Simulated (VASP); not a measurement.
# CdF2 (P6_3mc) in VASP: notebook

Runs on CdF2. Level: PBE+D3(BJ). Tasks: single point.

All numbers are computed with VASP 6.6.1; they aren't measurements. Logs are shortened: lines on timing, memory, paths and dates and some standing lists are left out, and cuts for length are marked.

## Step 1: The cell of the first run

It takes space group P6_3mc (No. 186, hexagonal). Conventional cell: a = 3.653 Å, b = 3.653 Å, c = 7.176 Å, α = 90.00°, β = 90.00°, γ = 120.00°. Within 3.0 Å of Cd (site symmetry 3m) lie 7 F at 2.26 to 2.59 Å. Within 3.0 Å of F (site symmetry 3m) lie 3 Cd at 2.26 Å and 6 F at 2.76 to 2.77 Å. F (site symmetry 3m) has 4 Cd at 2.33 to 2.59 Å and 6 F at 2.76 to 2.77 Å within 3.1 Å.

## Step 2: Single point, PBE+D3(BJ)

The input, INCAR:

```
ALGO     = Normal         # electronic algorithm
EDIFF    = 1E-7           # SCF threshold, eV
ENCUT    = 520            # plane-wave cutoff, eV
GGA      = PE             # functional
ISIF     = 2              # what is computed and relaxed
ISMEAR   = 0              # smearing method
IVDW     = 12             # dispersion correction
LASPH    = True           # aspherical terms in the spheres
LCHARG   = True           # write CHGCAR
LELF     = True           # ELF
LREAL    = False          # projectors in reciprocal space
LVHAR    = True         
LWAVE    = False          # write WAVECAR
NBANDS   = 35             # bands
NELM     = 60             # most SCF steps
PREC     = Accurate       # precision mode
SIGMA    = 0.1            # smearing width, eV
```

The input, KPOINTS:

```
k-points
0
Gamma
  6 6 4
```

The input, POSCAR:

```
CdF2
1.0
    3.6532627841      0.0000000000      0.0000000000
   -1.8266313921      3.1638183777      0.0000000000
    0.0000000000      0.0000000000      7.1760141322
Cd F
2 4
Direct
    0.6666666667      0.3333333333      0.6641909629
    0.3333333333      0.6666666667      0.1641909629
    0.0000000000      0.0000000000      0.7766589235
    0.3333333333      0.6666666667      0.5253790936
    0.6666666667      0.3333333333      0.0253790936
    0.0000000000      0.0000000000      0.2766589235
```

Potentials or basis: VASP PAW PBE potentials, release 64 (Cd, F).

Launch:

```bash
> cat potpaw_PBE.64/Cd/POTCAR potpaw_PBE.64/F/POTCAR > POTCAR
> mpirun -np 1 vasp_std > vasp.out
```

OUTCAR:

```text
EDIFF = 1E-7
   ENCUT = 520
   GGA = PE
   ISIF = 2
   ISMEAR = 0
   IVDW = 12
   LASPH = True
   LREAL = False
   NELM = 60
   PREC = Accurate
 IVDW          = 12

 ion  position               nearest neighbor table
   1  0.667  0.333  0.664-   3 2.26   3 2.26   3 2.26   4 2.33   4 2.33   4 2.33   5 2.59
   2  0.333  0.667  0.164-   6 2.26   6 2.26   6 2.26   5 2.33   5 2.33   5 2.33   4 2.59
   3  0.000  0.000  0.777-   1 2.26   1 2.26   1 2.26
   4  0.333  0.667  0.525-   1 2.33   1 2.33   1 2.33   2 2.59
   5  0.667  0.333  0.025-   2 2.33   2 2.33   2 2.33   1 2.59
   6  0.000  0.000  0.277-   2 2.26   2 2.26   2 2.26

  LATTYP: Found a hexagonal cell.
 ALAT       =     3.6532627841
 C/A-ratio  =     1.9642753769

  Lattice vectors:

 A1 = (   3.6532627841,   0.0000000000,   0.0000000000)
 A2 = (  -1.8266313921,   3.1638183777,   0.0000000000)
 A3 = (   0.0000000000,   0.0000000000,   7.1760141322)

Analysis of symmetry for initial positions (statically):
=====================================================================
 Subroutine PRICEL returns:
 Original cell was already a primitive cell.

 Routine SETGRP: Setting up the symmetry group for a
 hexagonal supercell.

 Subroutine GETGRP returns: Found 12 space group operations
 (whereof  6 operations were pure point group operations)
 out of a pool of 24 trial point group operations.

The static configuration has the point symmetry C_3v.
 The point group associated with its full space group is C_6v.

Analysis of symmetry for dynamics (positions and initial velocities):
=====================================================================
 Subroutine PRICEL returns:
 Original cell was already a primitive cell.

 Routine SETGRP: Setting up the symmetry group for a
 hexagonal supercell.

 Subroutine GETGRP returns: Found 12 space group operations
 (whereof  6 operations were pure point group operations)
 out of a pool of 24 trial point group operations.

The dynamic configuration has the point symmetry C_3v.
 The point group associated with its full space group is C_6v.

 Subroutine INISYM returns: Found 12 space group operations
 (whereof  6 operations are pure point group operations),
 and found     1 'primitive' translations

----------------------------------------------------------------------------------------

                                     Primitive cell

  volume of cell :      82.9422

  direct lattice vectors                    reciprocal lattice vectors
     3.653262784  0.000000000  0.000000000     0.273727914  0.158036885  0.000000000
    -1.826631392  3.163818378  0.000000000     0.000000000  0.316073769  0.000000000
     0.000000000  0.000000000  7.176014132     0.000000000  0.000000000  0.139353126

  length of vectors
     3.653262784  3.653262784  7.176014132     0.316073769  0.316073769  0.139353126

  position of ions in fractional coordinates (direct lattice)
     0.666666667  0.333333333  0.664190963
     0.333333333  0.666666667  0.164190963
     0.000000000  0.000000000  0.776658924
     0.333333333  0.666666667  0.525379094
     0.666666667  0.333333333  0.025379094
     0.000000000  0.000000000  0.276658924

  ion indices of the primitive-cell ions
   primitive index   ion index
                 1           1
                 2           2
                 3           3
                 4           4
                 5           5
                 6           6

----------------------------------------------------------------------------------------

 KPOINTS: k-points

Automatic generation of k-mesh.
 Grid dimensions read from file:
 generate k-points for:    6    6    4

 Generating k-lattice:

  Cartesian coordinates                     Fractional coordinates (reciprocal lattice)
     0.045621319  0.026339481  0.000000000     0.166666667  0.000000000  0.000000000
     0.000000000  0.052678962  0.000000000     0.000000000  0.166666667  0.000000000
     0.000000000  0.000000000  0.034838281     0.000000000  0.000000000  0.250000000

  Length of vectors
     0.052678962  0.052678962  0.034838281

  Shift w.r.t. Gamma in fractional coordinates (k-lattice)
     0.000000000  0.000000000  0.000000000

 Subroutine IBZKPT returns following result:
 ===========================================

 Found     21 irreducible k-points:

 Following reciprocal coordinates:
            Coordinates               Weight
  0.000000  0.000000  0.000000      1.000000
  0.166667 -0.000000  0.000000      6.000000
  0.333333 -0.000000  0.000000      6.000000
  0.500000 -0.000000  0.000000      3.000000
  0.166667  0.166667  0.000000      6.000000
  0.333333  0.166667  0.000000     12.000000
[... 13 lines left out ...]
  0.333333  0.166667  0.500000     12.000000
  0.333333  0.333333  0.500000      2.000000
   k-points           NKPTS =     21   k-points in BZ     NKDIM =     21   number of bands    NBANDS=     35
   number of dos      NEDOS =    301   number of ions     NIONS =      6
   total plane-waves  NPLWV =  42336
   dimension x,y,z NGX =    28 NGY =   28 NGZ =   54
   dimension x,y,z NGXF=    56 NGYF=   56 NGZF=  108
   ions per type =               2   4
   NGX,Y,Z   is equivalent  to a cutoff of  12.74, 12.74, 12.51 a.u.
   NGXF,Y,Z  is equivalent  to a cutoff of  25.48, 25.48, 25.02 a.u.
 SYSTEM =  unknown system
   PREC   = accura    normal or accurate (medium, high low for compatibility)
   ISTART =      0    job   : 0-new  1-cont  2-samecut
   ICHARG =      2    charge: 1-file 2-atom 10-const
   ISPIN  =      1    spin polarized calculation?
   LNONCOLLINEAR =      F non collinear calculations
   LSORBIT =      F    spin-orbit coupling
   LASPH  =      T    aspherical Exc in radial PAW
   ENCUT  =  520.0 eV  38.22 Ry    6.18 a.u.   6.79  6.79 13.34*2*pi/ulx,y,z
   NELM   =     60;   NELMIN=  2; NELMDL= -5     # of ELM steps
   EDIFF  = 0.1E-06   stopping-criterion for ELM
   LREAL  =      F    real-space projection
   EDIFFG = 0.1E-05   stopping-criterion for IOM
   NSW    =      0    number of steps for IOM
   IBRION =     -1    ionic relax: 0-MD 1-quasi-New 2-CG
   NFREE  =      0    steps in history (QN), initial steepest desc. (CG)
   ISIF   =      2    stress and relaxation
   ISYM   =      2    0-nonsym 1-usesym 2-fastsym
   POTIM  = 0.5000    time-step for ionic-motion
   TEBEG  =    0.0;   TEEND  =   0.0 temperature during run
   PSTRESS=    0.0 pullay stress
   NELECT =      52.0000    total number of electrons
   NUPDOWN=      -1.0000    fix difference up-down
   EMIN   =  10.00;   EMAX   =-10.00  energy-range for DOS
   EFERMI =   0.00;   METHOD = LEGACY
   ISMEAR =     0;   SIGMA  =   0.10  broadening in eV -4-tet -1-fermi 0-gaus
   EFERMI_NEDOS =   21; number of points for ismear=-14 and -15
   IALGO  =     38    algorithm
   IMIX   =      4    mixing-type and parameters
     AMIX     =   0.40;   BMIX     =  1.00
     AMIX_MAG =   1.60;   BMIX_MAG =  1.00
  volume/ion in A,a.u.               =      13.82        93.29
  Fermi-wavevector in a.u.,A,eV,Ry     =   1.401148  2.647786 26.711174  1.963216
  Thomas-Fermi vector in A             =   2.524038
   LORBIT       =      0    0 simple, 1 ext, 2 COOP (PROOUT), +10 PAW based schemes
   GGA     = PE    functional components
   LHFCALC =     F    Hartree Fock is set to
   AEXX    =    0.0000 exact exchange contribution
   IVDW    =    12    specifies the selected vdW correction
   LEPSILON=     F    determine dielectric tensor
   LRPA    =     F    only Hartree local field effects (RPA)
 non-spin polarized calculation
 Gauss-broadening in eV      SIGMA  =   0.10
  energy-cutoff  :      520.00
  volume of cell :       82.94
 maximum number of plane-waves:      2253
 NGX is ok and might be reduce to    28
   NGX = 13   NGY = 13   NGZ = 27

 number of electron      51.9999979 magnetization

 Free energy of the ion-electron system (eV)
  ---------------------------------------------------
  ext. energy  EPLUGINS =         0.00000000
  ---------------------------------------------------
  free energy    TOTEN  =       -21.40814165 eV

  energy without entropy =      -21.40814165  energy(sigma->0) =      -21.40814165

 E-fermi :  -1.2668     XC(G=0): -10.1212

 val. band max:       -1.6859426867   @ k =   0.5000  -0.0000   0.0000
 cond. band min:       1.1331383083   @ k =   0.0000   0.0000   0.0000
 fundamental gap:      2.8190809951
 Fermi energy:        -1.2668147271

 k-point     1 :       0.0000    0.0000    0.0000
  band No.  band energies     occupation
      1     -22.2592      2.00000
      2     -21.8804      2.00000
      3     -21.7287      2.00000
      4     -21.3655      2.00000
      5      -7.3209      2.00000
      6      -7.3209      2.00000
[... 27 lines left out ...]
     34      12.9626      0.00000
     35      15.3783      0.00000

 k-point     2 :       0.1667   -0.0000    0.0000
  band No.  band energies     occupation
      1     -22.1868      2.00000
      2     -21.8485      2.00000
      3     -21.7354      2.00000
      4     -21.4210      2.00000
      5      -7.2113      2.00000
      6      -7.1482      2.00000
[... 27 lines left out ...]
     34      13.0522      0.00000
     35      13.8236      0.00000

 k-point     3 :       0.3333   -0.0000    0.0000
  band No.  band energies     occupation
      1     -22.0126      2.00000
      2     -21.7876      2.00000
      3     -21.7471      2.00000
      4     -21.5565      2.00000
      5      -7.0281      2.00000
      6      -6.9688      2.00000
[... 27 lines left out ...]
     34      12.7856      0.00000
     35      13.1782      0.00000
[... 609 lines left out ...]
 k-point    20 :       0.3333    0.1667    0.5000
  band No.  band energies     occupation
      1     -21.8500      2.00000
      2     -21.8500      2.00000
      3     -21.6782      2.00000
      4     -21.6782      2.00000
      5      -6.8429      2.00000
      6      -6.8429      2.00000
[... 27 lines left out ...]
     34      11.8224      0.00000
     35      13.7774      0.00000

 k-point    21 :       0.3333    0.3333    0.5000
  band No.  band energies     occupation
      1     -21.7765      2.00000
      2     -21.7765      2.00000
      3     -21.7394      2.00000
      4     -21.7394      2.00000
      5      -6.7024      2.00000
      6      -6.7024      2.00000
[... 27 lines left out ...]
     34      11.6360      0.00000
     35      13.9761      0.00000

------------------------ aborting loop because EDIFF is reached ----------------------------------------

 Edisp (eV)   -0.94897

 E8    (eV) :    -0.3594

  FORCE on cell =-STRESS in cart. coord.  units (eV):
  Direction    XX          YY          ZZ          XY          YZ          ZX
  --------------------------------------------------------------------------------------
  -------------------------------------------------------------------------------------
  Total       0.51443     0.51443     0.03924    -0.00000    -0.00000     0.00000
  in kB       9.93723     9.93723     0.75807    -0.00000    -0.00000     0.00000
  external pressure =        6.88 kB  Pullay stress =        0.00 kB

 VOLUME and BASIS-vectors are now :
 -----------------------------------------------------------------------------
  energy-cutoff  :      520.00
  volume of cell :       82.94
      direct lattice vectors                 reciprocal lattice vectors
     3.653262784  0.000000000  0.000000000     0.273727914  0.158036885  0.000000000
    -1.826631392  3.163818378  0.000000000     0.000000000  0.316073769  0.000000000
     0.000000000  0.000000000  7.176014132     0.000000000  0.000000000  0.139353126

 POSITION                                       TOTAL-FORCE (eV/Angst)
 -----------------------------------------------------------------------------------
      1.82663      1.05461      4.76624        -0.000000      0.000000     -0.002882
     -0.00000      2.10921      1.17824         0.000000     -0.000000     -0.002882
      0.00000      0.00000      5.57332         0.000000      0.000000      0.052220
     -0.00000      2.10921      3.77013         0.000000     -0.000000     -0.049338
      1.82663      1.05461      0.18212        -0.000000      0.000000     -0.049338
      0.00000      0.00000      1.98531         0.000000     -0.000000      0.052220
 -----------------------------------------------------------------------------------
    total drift:                               -0.000001     -0.000000     -0.002378

  FREE ENERGIE OF THE ION-ELECTRON SYSTEM (eV)
  ---------------------------------------------------
  free  energy   TOTEN  =       -22.3571123849 eV

  energy  without entropy=      -22.3571123848  energy(sigma->0) =      -22.35711238
```

Run time: 58 s. Hardware: 1 thread of Intel Xeon Platinum 8375C at 2.90GHz (Ice Lake), shared host; peak memory 0.22 GiB.

Results:

| Quantity | Value |
| --- | --- |
| Free energy | -22.3571 eV |
| Pressure | 0.7 GPa |
| Largest force | 0.052 eV/Å |
| Band gap on the k mesh | 2.82 eV, indirect (least direct gap 2.94 eV) |
| Dispersion energy per atom | -0.158 eV |

Forces on the atoms (eV/Å):
```
Cd   0.000  0.000 -0.003
Cd   0.000  0.000 -0.003
F    0.000  0.000  0.052
F    0.000  0.000 -0.049
F    0.000  0.000 -0.049
F    0.000  0.000  0.052
```

Levels at points of the mesh, in eV from the valence-band top:
```tsv
k point	band 22	band 23	band 24	band 25	band 26	band 27	band 28	band 29	band 30	band 31
(0.00, 0.00, 0.00)	-0.45	-0.39	-0.39	-0.12	-0.12	2.82	5.88	7.70	10.81	13.78
(0.50, 0.00, 0.00)	-1.05	-0.41	-0.38	-0.31	0.00	7.02	7.13	9.48	9.94	10.59
(0.00, 0.00, 0.50)	-1.13	-0.23	-0.23	-0.23	-0.23	4.12	4.12	9.45	9.45	14.16
(0.50, 0.00, 0.50)	-0.93	-0.48	-0.48	-0.18	-0.18	7.15	7.15	9.08	9.08	12.20
```

## Step 3: Single point, PBE+D3(BJ)

The input, INCAR:

```
SYSTEM = CdF2
ALGO = Normal ; EDIFF = 1E-7
ENCUT = 520 ; GGA = PE
ISIF = 2 ; ISMEAR = 0
IVDW = 12 ; LASPH = .True.
LCHARG = .True. ; LELF = .True.
LREAL = .False. ; LVHAR = .True.
LWAVE = .False. ; NBANDS = 35
NELM = 80 ; PREC = Accurate
SIGMA = 0.02
```

The input, KPOINTS:

```
k-points
0
Gamma
  6 6 4
  0 0 0
```

The input, POSCAR:

```
CdF2
1.0
    3.6609348849      0.0000000000      0.0000000000
   -1.8304674424      3.1704626119      0.0000000000
    0.0000000000      0.0000000000      7.1332805811
Cd F
2 4
Direct
    0.6666666667      0.3333333333      0.6652754381
    0.3333333333      0.6666666667      0.1652754381
    0.0000000000      0.0000000000      0.7761131380
    0.3333333333      0.6666666667      0.5248404040
    0.6666666667      0.3333333333      0.0248404040
    0.0000000000      0.0000000000      0.2761131380
```

Potentials or basis: VASP PAW PBE potentials, release 64 (Cd, F).

Launch:

```bash
> cat potpaw_PBE.64/Cd/POTCAR potpaw_PBE.64/F/POTCAR > POTCAR
> mpirun -np 1 vasp_std > vasp.out
```

Run time: 55 s. Hardware: 1 thread of Intel Xeon Platinum 8375C at 2.90GHz (Ice Lake), shared host; peak memory 0.22 GiB.

Results (log left out):

- Free energy: -22.3581 eV
- Pressure: 0.7 GPa
- Largest force: 0.059 eV/Å
- Band gap on the k mesh: 2.81 eV, indirect (least direct gap 2.94 eV)
- Dispersion energy per atom: -0.159 eV

Forces on the atoms (eV/Å):
```
Cd   0.000  0.000 -0.023
Cd   0.000  0.000 -0.023
F    0.000  0.000  0.059
F    0.000  0.000 -0.036
F    0.000  0.000 -0.036
F    0.000  0.000  0.059
```

Stress tensor (GPa, compression positive):
```
0.92 0.00 0.00
0.00 0.92 0.00
0.00 0.00 0.17
```

Levels at points of the mesh, in eV from the valence-band top:
| k point | band 24 | band 25 | band 26 | band 27 | band 28 | band 29 |
| --- | --- | --- | --- | --- | --- | --- |
| (0.00, 0.00, 0.00) | -0.39 | -0.13 | -0.13 | 2.81 | 5.92 | 7.73 |
| (0.50, 0.00, 0.00) | -0.37 | -0.30 | 0.00 | 7.01 | 7.11 | 9.50 |
| (0.00, 0.00, 0.50) | -0.23 | -0.23 | -0.23 | 4.13 | 4.13 | 9.50 |
| (0.50, 0.00, 0.50) | -0.48 | -0.18 | -0.18 | 7.14 | 7.14 | 9.08 |

A k mesh can miss the band edges. PBE gaps usually lie below the measured ones, often by a third to a half.
